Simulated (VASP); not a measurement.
The system is CdS.

```xyz
2
Lattice="0.0000 2.9200 2.9200 2.9200 0.0000 2.9200 2.9200 2.9200 0.0000" Properties=species:S:1:pos:R:3 pbc="T T T"
Cd    0.0000    0.0000    0.0000
S     1.4600    1.4600    1.4600
```

```yaml
Program: VASP 6.6.1
Task: relaxation of cell and atoms
Functional: r2SCAN
Potentials_or_basis: VASP PAW PBE potentials, release 64 (Cd, S)
Cutoff: 550 eV
k_mesh: 8 × 8 × 8
Occupations: gaussian, width 0.02 eV
Spin: no spin polarisation
```

At the start: pressure 1.5 GPa; volume 24.90 Å³/atom.

Task: Where does the relaxation end?

Result: Over 3 steps the energy falls by 2.9 meV/atom and the volume is 25.50 Å³/atom (+2.4 %); space group F-43m (No. 216, to 0.1 Å) before and after.

Step by step:
| step | energy change (eV) | largest force (eV/Å) | pressure (GPa) | volume (Å³) |
| --- | --- | --- | --- | --- |
| 1 | 0.0000 | 0.0000 | 1.54 | 49.79 |
| 2 | -0.0047 | 0.0000 | -0.60 | 51.54 |
| 3 | -0.0057 | 0.0000 | 0.00 | 51.01 |

Final structure:
```
Cd S
1.0
     0.00000    2.94356    2.94356
     2.94356    0.00000    2.94356
     2.94356    2.94356    0.00000
Cd S
1 1
Direct
  0.00000 0.00000 0.00000
  0.25000 0.25000 0.25000
```

Caveat: the PAW data sets were made with another functional, which shifts forces and pressure a little.

Timing: the r2SCAN cell relaxation behind this (2 atoms in its input) needed 2.5 min on one MPI rank of Intel Xeon 8481C. Command: `mpirun -np 1 vasp_std > vasp.out`. The host was shared, so the time is rough.
